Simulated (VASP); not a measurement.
Set up this calculation in VASP 6.6.1, as the native input.

- Task: single point
- Functional: PBE
- Potentials or basis: VASP PAW PBE potentials, release 64 (W_sv, Se, F)
- Cutoff: 520 eV
- k mesh: 1 × 1 × 1, shifted
- Occupations: fermi-dirac, width 0.01 eV
- Spin: collinear spin
- Fixed moment: 1 μB
- Dipole correction: no
- Further INCAR settings: LREAL = Auto; ALGO = Normal; EDIFF = 1e-07; NBANDS = 362

The structure of W24Se48F (a cell with a defect) lies in POSCAR:

```
W24Se48F
1.0
    9.7497821000      5.6290394300      0.0000000000
   -9.7497821900      5.6290392600      0.0000000000
    0.0000000000      0.0000000000     12.8261208300
W Se F
24 48 1
Direct
   -0.0015624901      0.1672513236      0.7455362468
    0.1673320832      0.0007922756      0.7466671393
    0.3337901751      0.3335371924      0.7469458527
   -0.0009182539      0.3322230065      0.2527162256
    0.1662633093      0.1658593002      0.2530838749
    0.3325468919     -0.0004498072      0.2530819408
    0.0003970373      0.6673539081      0.7472192280
    0.1674434556      0.5006836588      0.7472473913
    0.3337499613      0.8318332694      0.7455095978
   -0.0028516972      0.8304358331      0.2546723795
    0.1659192732      0.6658016856      0.2527147593
    0.3325204189      0.5012427523      0.2544840153
    0.5001086343      0.1672462691      0.7469363352
    0.6672516373      0.0009286233      0.7473142627
    0.8338392367      0.3338955181      0.7473018079
    0.4990867288      0.3323874543      0.2533427889
    0.6679831007      0.1658734380      0.2544643617
    0.8324889769     -0.0007463460      0.2527062662
    0.5004134803      0.6672932677      0.7473109594
    0.6692611318      0.5026914850      0.7453538475
    0.8338936098      0.8338374209      0.7472207263
    0.4989465882      0.8324347680      0.2527366023
    0.6659573567      0.6657069230      0.2527664707
    0.8324115175      0.4992258928      0.2527905219
    0.0003148691      0.3334319524      0.8790223539
    0.1641085244      0.1669044508      0.8765326508
    0.3334690145     -0.0024629992      0.8764600023
   -0.0006646641      0.1661058341      0.3846885252
    0.1657084831     -0.0010156803      0.3851141788
    0.3328307993      0.3332140218      0.3852446610
   -0.0000244288      0.3345390880      0.6148303243
    0.1664544212      0.1670314928      0.6147473589
    0.3335802457     -0.0000747679      0.6147454151
   -0.0000982327      0.1660150906      0.1206224925
    0.1630241825     -0.0036823845      0.1235435714
    0.3329091829      0.3355708225      0.1235415479
    0.0007563045      0.8342131198      0.8792723114
    0.1672661994      0.6673494012      0.8790809384
    0.3336229024      0.4999200120      0.8793911021
   -0.0007522958      0.6649721527      0.3853148887
    0.1652083640      0.4995940421      0.3851734892
    0.3328023473      0.8326239532      0.3846901526
   -0.0000670732      0.8334040841      0.6152390162
    0.1659107903      0.6658087178      0.6147123083
    0.3335787180      0.5004583354      0.6153006462
   -0.0008037482      0.6662081593      0.1209145585
    0.1663774144      0.4993231345      0.1209614565
    0.3327244692      0.8331720055      0.1206432448
    0.5033536863      0.3367861500      0.8764626272
    0.6664786654      0.1671345588      0.8793829340
    0.8339398284      0.0007292958      0.8790997502
    0.4999204434      0.1660942787      0.3852188906
    0.6663311721     -0.0014519158      0.3851804761
    0.8339837095      0.3337014546      0.3852820113
    0.5006710145      0.3341193904      0.6149010446
    0.6670183888      0.1670120364      0.6153164642
    0.8323264890     -0.0005902922      0.6147732835
    0.5022502570      0.1661882936      0.1235497323
    0.6660309411     -0.0003080577      0.1209635156
    0.8324040310      0.3323735668      0.1208631289
    0.4999409465      0.8337789047      0.8790275868
    0.6671251038      0.6668745970      0.8791106078
    0.8334307583      0.5005885799      0.8791488251
    0.5004446634      0.6672916769      0.3852376910
    0.6664241000      0.4997235112      0.3847967314
    0.8316728713      0.8325701329      0.3852630717
    0.5011530687      0.8335211717      0.6148776437
    0.6670553628      0.6681032076      0.6147054241
    0.8346564513      0.5005387973      0.6146852926
    0.4990669961      0.6657113444      0.1209250836
    0.6656006175      0.4988718200      0.1207099482
    0.8329431496      0.8325358366      0.1209158826
    0.3332241575      0.1665048556      0.0000410664
```

These files were run (other wordings do the same):

INCAR

```
PREC = Accurate
ENCUT = 520
EDIFF = 1E-7
ISMEAR = -1
SIGMA = 0.01
LREAL = Auto
LASPH = True
NELM = 150
ALGO = Normal
ISIF = 2
LWAVE = False
LCHARG = False
ISPIN = 2
MAGMOM = 0.04 0.01 0.01 0.02 0.01 0.01 0.02 0.02 0.04 0.04 0.01 0.04 0.01 0.02 0.01 0.01 0.04 0.01 0.01 0.04 0.02 0.02 0.02 0.02 0 0.01 0.01 0 0 0 0 0 0 0 0.01 0.01 0.01 0 0 0 0 0 0.01 0 0 0 0 0 0.01 0 0 0 0 0 0 0 0 0.01 0 0 0 0 0 0 0.01 0 0 0 0 0 0.01 0 0.04
LORBIT = 11
NUPDOWN = 1.0
LMAXMIX = 4
GGA = PE
NBANDS = 362
LUSENCCL = False
```

KPOINTS

```
Automatic mesh
0
Gamma
  1 1 1
  0.25 0.25 0.25
```

Potentials or basis: VASP PAW PBE potentials, release 64 (W_sv, Se, F).

The run is started by

```console
$ cat potpaw_PBE.64/W_sv/POTCAR potpaw_PBE.64/Se/POTCAR potpaw_PBE.64/F/POTCAR > POTCAR
$ mpirun -np 1 vasp_std > vasp.out
```

Results of the run:

| Property | Result |
| --- | --- |
| Pressure | 6.3 GPa |
| Largest force | 0.075 eV/Å |
| Net moment | 1.00 μB per cell |
| Site moments | W +0.04, +0.01, +0.02 (each value once); Se +0.00, +0.01 (each value once); F +0.03 μB |
| Valence electrons inside the program's atomic spheres | W 12.01, 12.00, 11.99 (each value once); Se 3.90, 3.91 (each value once); F 6.07 |

Caveat: the total moment is fixed, so each spin has its own Fermi level and the state may be an excited one.

It took 21 min on 1 × NVIDIA H100 80GB with 1 thread of AMD EPYC 7R13 Processor (Zen 3) (shared host), peak memory 4.6 GiB.
